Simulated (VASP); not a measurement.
ZnHgO2:

```xyz
4
Lattice="1.6649 0.9612 5.9297 -1.6649 0.9612 5.9297 0.0000 -1.9224 5.9297" Properties=species:S:1:pos:R:3 pbc="T T T"
Zn    1.6649    0.9612    5.9096
Hg    0.0000    0.0000    8.7429
O     0.0000    0.0000    6.5432
O     0.0000    0.0000   15.8649
```

Base run:

```yaml
Program: VASP 6.6.1
Functional: r2SCAN
Potentials_or_basis: VASP PAW PBE potentials, release 64 (Zn, Hg, O)
Cutoff: 660 eV
k_mesh: 10 × 10 × 10
Occupations: fermi-dirac, width 0.02 eV
Spin: no spin polarisation
```

Its results: band gap on the k mesh zero (filled and empty bands touch); pressure 1.2 GPa; largest force 0.066 eV/Å.

Q: The run is repeated on the same cell with these changes: functional from r2SCAN to PBE; cutoff from 660 eV to 600 eV. What comes out?

A: Band gap on the k mesh zero (bands 18 and 19 overlap by 0.02 eV); pressure 6.0 GPa; largest force 0.121 eV/Å.

Caveats: semilocal functionals underestimate gaps, and a narrow one can read as zero; spin-orbit coupling is left out, which moves the levels of the heavy elements; the PAW data sets were made with another functional, which shifts forces and pressure a little (at least some runs); the cell stands under pressure (at least some runs).

Wall time of the runs with 4 atoms in the input: PBE single point, 12 min; r2SCAN single point, 57 min. They ran on one MPI rank of virtual AMD Turin. Launch command: `mpirun -np 1 vasp_std > vasp.out`. Each time covers all that its run computed. The hosts were shared with other jobs.
